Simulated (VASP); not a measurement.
# Rh (Fm-3m) in VASP: further runs

The runs below take Rh through single point, relaxation of cell and atoms, with PBEsol.

Program: VASP 6.6.1. These are calculated values, not measurements. Logs are shortened: lines on timing, memory, paths and dates and some standing lists are left out, and cuts for length are marked.

### 1 The cell of the first run

The structure is cubic, space group Fm-3m (No. 225). The conventional cell has a = 3.623 Å, b = 3.623 Å, c = 3.623 Å, α = 90.00°, β = 90.00°, γ = 90.00°. Rh (site symmetry m-3m) has 12 Rh at 2.56 Å within 3.4 Å.

### 2 Single point, PBEsol (11.89 Å³/atom)

The input, INCAR:

```
SYSTEM = Rh
ALGO = Normal
EDIFF = 1E-6
ENCUT = 500
GGA = PS
GGA_COMPAT = .False.
ISIF = 2
ISMEAR = -1
LASPH = .True.
LCHARG = .True.
LELF = .True.
LREAL = .False.
LVHAR = .True.
LWAVE = .False.
NBANDS = 14
NELM = 120
PREC = Accurate
SIGMA = 0.08
```

The input, KPOINTS:

```
k-points
0
Gamma
  18 18 18
  0 0 0
```

The input, POSCAR:

```
Rh
1.0
    0.0000000000      1.8115708869      1.8115708869
    1.8115708869      0.0000000000      1.8115708869
    1.8115708869      1.8115708869      0.0000000000
Rh
1
Direct
    0.0000000000      0.0000000000      0.0000000000
```

Potentials or basis: VASP PAW PBE potentials, release 64 (Rh_pv).

The run is started by

```bash
> cat potpaw_PBE.64/Rh_pv/POTCAR > POTCAR
> mpirun -np 1 vasp_std > vasp.out
```

OUTCAR:

```text
SYSTEM = Rh
   EDIFF = 1E-6
   ENCUT = 500
   GGA = PS
   ISIF = 2
   ISMEAR = -1
   LASPH = .True.
   LREAL = .False.
   NELM = 120
   PREC = Accurate

 ion  position               nearest neighbor table
   1  0.000  0.000  0.000-

  LATTYP: Found a face centered cubic cell.
 ALAT       =     3.6231417738

  Lattice vectors:

 A1 = (   0.0000000000,   1.8115708869,   1.8115708869)
 A2 = (   1.8115708869,   0.0000000000,   1.8115708869)
 A3 = (   1.8115708869,   1.8115708869,   0.0000000000)

Analysis of symmetry for initial positions (statically):
=====================================================================
 Subroutine PRICEL returns:
 Original cell was already a primitive cell.

 Routine SETGRP: Setting up the symmetry group for a
 face centered cubic supercell.

 Subroutine GETGRP returns: Found 48 space group operations
 (whereof 48 operations were pure point group operations)
 out of a pool of 48 trial point group operations.

The static configuration has the point symmetry O_h .

Analysis of symmetry for dynamics (positions and initial velocities):
=====================================================================
 Subroutine PRICEL returns:
 Original cell was already a primitive cell.

 Routine SETGRP: Setting up the symmetry group for a
 face centered cubic supercell.

 Subroutine GETGRP returns: Found 48 space group operations
 (whereof 48 operations were pure point group operations)
 out of a pool of 48 trial point group operations.

The dynamic configuration has the point symmetry O_h .

 Subroutine INISYM returns: Found 48 space group operations
 (whereof 48 operations are pure point group operations),
 and found     1 'primitive' translations

----------------------------------------------------------------------------------------

                                     Primitive cell

  volume of cell :      11.8904

  direct lattice vectors                    reciprocal lattice vectors
     0.000000000  1.811570887  1.811570887    -0.276003552  0.276003552  0.276003552
     1.811570887  0.000000000  1.811570887     0.276003552 -0.276003552  0.276003552
     1.811570887  1.811570887  0.000000000     0.276003552  0.276003552 -0.276003552

  length of vectors
     2.561948117  2.561948117  2.561948117     0.478052176  0.478052176  0.478052176

  position of ions in fractional coordinates (direct lattice)
     0.000000000  0.000000000  0.000000000

  ion indices of the primitive-cell ions
   primitive index   ion index
                 1           1

----------------------------------------------------------------------------------------

 KPOINTS: k-points

Automatic generation of k-mesh.
 Grid dimensions read from file:
 generate k-points for:   18   18   18

 Generating k-lattice:

  Cartesian coordinates                     Fractional coordinates (reciprocal lattice)
    -0.015333531  0.015333531  0.015333531     0.055555556  0.000000000  0.000000000
     0.015333531 -0.015333531  0.015333531     0.000000000  0.055555556  0.000000000
     0.015333531  0.015333531 -0.015333531     0.000000000  0.000000000  0.055555556

  Length of vectors
     0.026558454  0.026558454  0.026558454

  Shift w.r.t. Gamma in fractional coordinates (k-lattice)
     0.000000000  0.000000000  0.000000000

 Subroutine IBZKPT returns following result:
 ===========================================

 Found    195 irreducible k-points:

 Following reciprocal coordinates:
            Coordinates               Weight
  0.000000  0.000000  0.000000      1.000000
  0.055556  0.000000  0.000000      8.000000
  0.111111  0.000000  0.000000      8.000000
  0.166667  0.000000  0.000000      8.000000
  0.222222  0.000000  0.000000      8.000000
  0.277778  0.000000  0.000000      8.000000
[... 16 lines left out ...]
 -0.277778  0.055556  0.000000     24.000000
 -0.222222  0.055556  0.000000     24.000000
 [... further k-points ...]
   k-points           NKPTS =    195   k-points in BZ     NKDIM =    195   number of bands    NBANDS=     14
   number of dos      NEDOS =    301   number of ions     NIONS =      1
   total plane-waves  NPLWV =   8000
   dimension x,y,z NGX =    20 NGY =   20 NGZ =   20
   dimension x,y,z NGXF=    40 NGYF=   40 NGZF=   40
   ions per type =               1
   NGX,Y,Z   is equivalent  to a cutoff of  12.98, 12.98, 12.98 a.u.
   NGXF,Y,Z  is equivalent  to a cutoff of  25.96, 25.96, 25.96 a.u.
 SYSTEM =  Rh
   PREC   = accura    normal or accurate (medium, high low for compatibility)
   ISTART =      0    job   : 0-new  1-cont  2-samecut
   ICHARG =      2    charge: 1-file 2-atom 10-const
   ISPIN  =      1    spin polarized calculation?
   LNONCOLLINEAR =      F non collinear calculations
   LSORBIT =      F    spin-orbit coupling
   LASPH  =      T    aspherical Exc in radial PAW
   ENCUT  =  500.0 eV  36.75 Ry    6.06 a.u.   4.67  4.67  4.67*2*pi/ulx,y,z
   NELM   =    120;   NELMIN=  2; NELMDL= -5     # of ELM steps
   EDIFF  = 0.1E-05   stopping-criterion for ELM
   LREAL  =      F    real-space projection
   EDIFFG = 0.1E-04   stopping-criterion for IOM
   NSW    =      0    number of steps for IOM
   IBRION =     -1    ionic relax: 0-MD 1-quasi-New 2-CG
   NFREE  =      0    steps in history (QN), initial steepest desc. (CG)
   ISIF   =      2    stress and relaxation
   ISYM   =      2    0-nonsym 1-usesym 2-fastsym
   POTIM  = 0.5000    time-step for ionic-motion
   TEBEG  =    0.0;   TEEND  =   0.0 temperature during run
   PSTRESS=    0.0 pullay stress
   NELECT =      15.0000    total number of electrons
   NUPDOWN=      -1.0000    fix difference up-down
   EMIN   =  10.00;   EMAX   =-10.00  energy-range for DOS
   EFERMI =   0.00;   METHOD = LEGACY
   ISMEAR =    -1;   SIGMA  =   0.08  broadening in eV -4-tet -1-fermi 0-gaus
   EFERMI_NEDOS =   21; number of points for ismear=-14 and -15
   IALGO  =     38    algorithm
   IMIX   =      4    mixing-type and parameters
     AMIX     =   0.40;   BMIX     =  1.00
     AMIX_MAG =   1.60;   BMIX_MAG =  1.00
  volume/ion in A,a.u.               =      11.89        80.24
  Fermi-wavevector in a.u.,A,eV,Ry     =   1.768913  3.342762 42.573375  3.129055
  Thomas-Fermi vector in A             =   2.836006
   LORBIT       =      0    0 simple, 1 ext, 2 COOP (PROOUT), +10 PAW based schemes
   GGA     = PS    functional components
   LHFCALC =     F    Hartree Fock is set to
   AEXX    =    0.0000 exact exchange contribution
   IVDW    =     0    specifies the selected vdW correction
   LEPSILON=     F    determine dielectric tensor
   LRPA    =     F    only Hartree local field effects (RPA)
 non-spin polarized calculation
  energy-cutoff  :      500.00
  volume of cell :       11.89
 maximum number of plane-waves:       313
   NGX =  9   NGY =  9   NGZ =  9

 number of electron      15.0000004 magnetization

 Free energy of the ion-electron system (eV)
  ---------------------------------------------------
  ext. energy  EPLUGINS =         0.00000000
  ---------------------------------------------------
  free energy    TOTEN  =        -7.91932562 eV

  energy without entropy =       -7.89769345  energy(sigma->0) =       -7.90850953

 E-fermi :  14.6363     XC(G=0): -15.1745

 val. band max:       14.6338988169   @ k =   0.5000   0.2222   0.1111
 cond. band min:      14.6485152853   @ k =   0.5000   0.3889   0.0556
 fundamental gap:      0.0146164684
 Fermi energy:        14.6363111431

 k-point     1 :       0.0000    0.0000    0.0000
  band No.  band energies     occupation
      1     -31.9577      2.00000
      2     -31.9577      2.00000
      3     -31.9577      2.00000
      4       5.4735      2.00000
      5      10.7579      2.00000
      6      10.7579      2.00000
      7      10.7579      2.00000
      8      13.4087      2.00000
      9      13.4087      2.00000
     10      30.3355      0.00000
     11      34.5821      0.00000
     12      36.6482      0.00000
     13      36.6482      0.00000
     14      36.6482      0.00000

 k-point     2 :       0.0556    0.0000    0.0000
  band No.  band energies     occupation
      1     -31.9960      2.00000
      2     -31.9626      2.00000
      3     -31.9626      2.00000
      4       5.6181      2.00000
      5      10.6858      2.00000
      6      10.8183      2.00000
      7      10.8183      2.00000
      8      13.3705      2.00000
      9      13.3705      2.00000
     10      30.5736      0.00000
     11      34.5807      0.00000
     12      35.9268      0.00000
     13      36.8801      0.00000
     14      36.8801      0.00000

 k-point     3 :       0.1111    0.0000    0.0000
  band No.  band energies     occupation
      1     -32.1054      2.00000
      2     -31.9768      2.00000
      3     -31.9768      2.00000
      4       6.0285      2.00000
      5      10.5083      2.00000
      6      10.9762      2.00000
      7      10.9762      2.00000
      8      13.2870      2.00000
      9      13.2870      2.00000
     10      31.2247      0.00000
     11      34.4143      0.00000
     12      34.6061      0.00000
     13      37.5564      0.00000
     14      37.5564      0.00000

 k-point     4 :       0.1667    0.0000    0.0000
  band No.  band energies     occupation
      1     -32.2710      2.00000
      2     -31.9986      2.00000
      3     -31.9986      2.00000
      4       6.6179      2.00000
      5      10.3484      2.00000
      6      11.1530      2.00000
      7      11.1530      2.00000
      8      13.2543      2.00000
      9      13.2543      2.00000
     10      32.0512      0.00000
     11      32.8601      0.00000
     12      34.5857      0.00000
     13      38.6210      0.00000
     14      38.6210      0.00000

 k-point     5 :       0.2222    0.0000    0.0000
  band No.  band energies     occupation
      1     -32.4710      2.00000
      2     -32.0251      2.00000
      3     -32.0251      2.00000
      4       7.1833      2.00000
      5      10.4419      2.00000
      6      11.2256      2.00000
      7      11.2256      2.00000
      8      13.4102      2.00000
      9      13.4102      2.00000
     10      31.2316      0.00000
     11      32.7707      0.00000
[... 276 lines left out ...]
 k-point    22 :      -0.3333    0.0556    0.0000
  band No.  band energies     occupation
      1     -32.9235      2.00000
      2     -32.1271      2.00000
      3     -32.0785      2.00000
      4       7.5050      2.00000
      5      10.8535      2.00000
      6      10.9853      2.00000
      7      12.2595      2.00000
      8      14.1933      1.99216
      9      15.2391      0.00107
     10      27.8274      0.00000
     11      31.5046      0.00000
     12      34.5867      0.00000
     13      38.1098      0.00000
     14      40.1128      0.00000

 k-point    23 :      -0.2778    0.0556    0.0000
  band No.  band energies     occupation
      1     -32.7455      2.00000
      2     -32.1037      2.00000
      3     -32.0504      2.00000
      4       7.5935      2.00000
      5      10.9664      2.00000
      6      11.1678      2.00000
      7      11.2500      2.00000
      8      13.5950      2.00000
      9      14.5709      1.38729
     10      29.3844      0.00000
     11      32.4780      0.00000
     12      34.5863      0.00000
     13      39.2475      0.00000
     14      41.0122      0.00000

 k-point    24 :      -0.2222    0.0556    0.0000
  band No.  band energies     occupation
      1     -32.5447      2.00000
      2     -32.0747      2.00000
      3     -32.0217      2.00000
      4       7.4411      2.00000
      5      10.3880      2.00000
      6      11.2423      2.00000
      7      11.3011      2.00000
      8      13.1254      2.00000
      9      14.0036      1.99927
     10      30.8628      0.00000
     11      32.9600      0.00000
     12      34.5854      0.00000
     13      39.1375      0.00000
     14      41.0842      0.00000

 [... further k-points ...]

------------------------ aborting loop because EDIFF is reached ----------------------------------------

  FORCE on cell =-STRESS in cart. coord.  units (eV):
  Direction    XX          YY          ZZ          XY          YZ          ZX
  --------------------------------------------------------------------------------------
  -------------------------------------------------------------------------------------
  Total        3.8611726      3.8611726      3.8611726      0.0000000      0.0000000      0.0000000
  in kB      520.2760085    520.2760085    520.2760085      0.0000000      0.0000000      0.0000000
  external PRESSURE =     520.2760085 kB  Pullay stress =       0.0000000 kB

 VOLUME and BASIS-vectors are now :
 -----------------------------------------------------------------------------
  energy-cutoff  :      500.00
  volume of cell :       11.89
      direct lattice vectors                 reciprocal lattice vectors
     0.000000000  1.811570887  1.811570887    -0.276003552  0.276003552  0.276003552
     1.811570887  0.000000000  1.811570887     0.276003552 -0.276003552  0.276003552
     1.811570887  1.811570887  0.000000000     0.276003552  0.276003552 -0.276003552

 POSITION                                       TOTAL-FORCE (eV/Angst)
 -----------------------------------------------------------------------------------
      0.00000      0.00000      0.00000         0.000000      0.000000      0.000000
 -----------------------------------------------------------------------------------
    total drift:                                0.000000     -0.000000     -0.000000

  FREE ENERGIE OF THE ION-ELECTRON SYSTEM (eV)
  ---------------------------------------------------
  free  energy   TOTEN  =        -7.9193256191 eV

  energy  without entropy=       -7.8976934462  energy(sigma->0) =       -7.90850953
```

Wall time 28 s (1 thread of Intel Xeon 8481C, shared host); peak memory 0.15 GiB.

Results:

```yaml
Free_energy: -7.9193 eV
Pressure: 52.0 GPa
Band_gap_on_the_k_mesh: zero (an odd number of electrons rules out a gap without spin polarisation)
```

Caveat: the cell stands under pressure; the PAW data sets were made with another functional, which shifts forces and pressure a little.

[end of part 1 of 2]
